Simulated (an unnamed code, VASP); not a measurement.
One calculation of Ga3Se, two programs

The input POSCAR:

```
Ga3Se
1.0
    4.4324650000      0.0000000000      0.0000000000
    0.0000000000      4.4324650000      0.0000000000
    0.0000000000      0.0000000000      4.4324650000
Se Ga
1 3
Direct
    0.0000000000      0.0000000000      0.0000000000
    0.5000000000      0.5000000000      0.0000000000
    0.5000000000      0.0000000000      0.5000000000
    0.0000000000      0.5000000000      0.5000000000
```

INCAR.step1

```
ALGO = Normal
EDIFF = 1E-5
ENCUT = 520
GGA = PE
ISIF = 2
ISMEAR = -1
KPAR = 4
LASPH = True
LCHARG = False
LREAL = False
LWAVE = True
NBANDS = 30
NELM = 80
PREC = Accurate
SIGMA = 0.05
```

File INCAR.step2:

```
ALGO = Normal
EDIFF = 1E-6
ENCUT = 520
GGA = PE
HFSCREEN = 0.2079
ISIF = 2
ISMEAR = -1
ISTART = 1
KPAR = 4
LASPH = True
LCHARG = False
LHFCALC = True
LREAL = False
LWAVE = False
NBANDS = 30
NELM = 80
PREC = Accurate
PRECFOCK = Normal
SIGMA = 0.05
```

The input KPOINTS:

```
k-points
0
Gamma
  4 4 4
```

input

```
crystal:
  lattice:
    - [4.432465, 0.0, 0.0]
    - [0.0, 4.432465, 0.0]
    - [0.0, 0.0, 4.432465]
  atoms:
    - { symbol: Se, position: [0.0, 0.0, 0.0] }
    - { symbol: Ga, position: [0.5, 0.5, 0.0] }
    - { symbol: Ga, position: [0.5, 0.0, 0.5] }
    - { symbol: Ga, position: [0.0, 0.5, 0.5] }
hamiltonian:
  xc: hse06
  pseudopotentials: { kind: paw }
kpoints:
  mp_grid: { grid: [4, 4, 4] }
  band_path:
    path:
      - [[0.0, 0.0, 0.0], [0.0, 0.5, 0.0], [0.5, 0.5, 0.0], [0.0, 0.0, 0.0], [0.5, 0.5, 0.5], [0.0, 0.5, 0.0]]
      - [[0.5, 0.5, 0.0], [0.5, 0.5, 0.5]]
    npoints: 4
scf:
  occupations: { method: fermi_dirac, width: 0.05 }
  n_extra_bands: 10
output:
  forces: true
  stress: true
  eigenvalues: true
  fatbands: false
```

Alike in both runs: functional HSE06; k mesh 4 × 4 × 4; occupations fermi-dirac, width 0.05 eV; no spin polarisation.

|  | VASP | unnamed code |
| --- | --- | --- |
| version | VASP 6.6.1 | unnamed code |
| potentials or method | VASP PAW PBE potentials, release 64 (Se, Ga_d) | unnamed-code PAW |
| plane-wave cutoff (eV) | 520 | 420 |
| valence electrons in the cell | 45 | 55 |
| task | single point | band structure |

|  | VASP | unnamed code | unnamed code less VASP |
| --- | --- | --- | --- |
| gap on the k mesh at the Fermi level (eV) | none | none | - |
| pressure (GPa) | -0.8 | -0.9 | -0.07 |

A gap of «none» marks a metal or a gap that the smearing closes. With one functional, cell and mesh, what is left measures potentials, basis and numerics. VASP's potentials hold 45 valence electrons a cell and the unnamed code's 55, so a difference there can come from the potentials and not from the codes.

Time and hardware:

|  | VASP | unnamed code |
| --- | --- | --- |
| wall time | not given | 43 s |
| run on | 4 cores (one MPI rank each) | 2 threads |
| processor | virtual AMD Turin | AMD EPYC 7R13 (Zen 3) |
| GPUs | none | 1 NVIDIA H100 GPU |
| launch command | `mpirun -np 4 vasp_std > vasp.out` | not recorded |

Each time is that of a single run on a shared host, so it is rough. A time includes anything else that the run computed. The unnamed code was a development build.
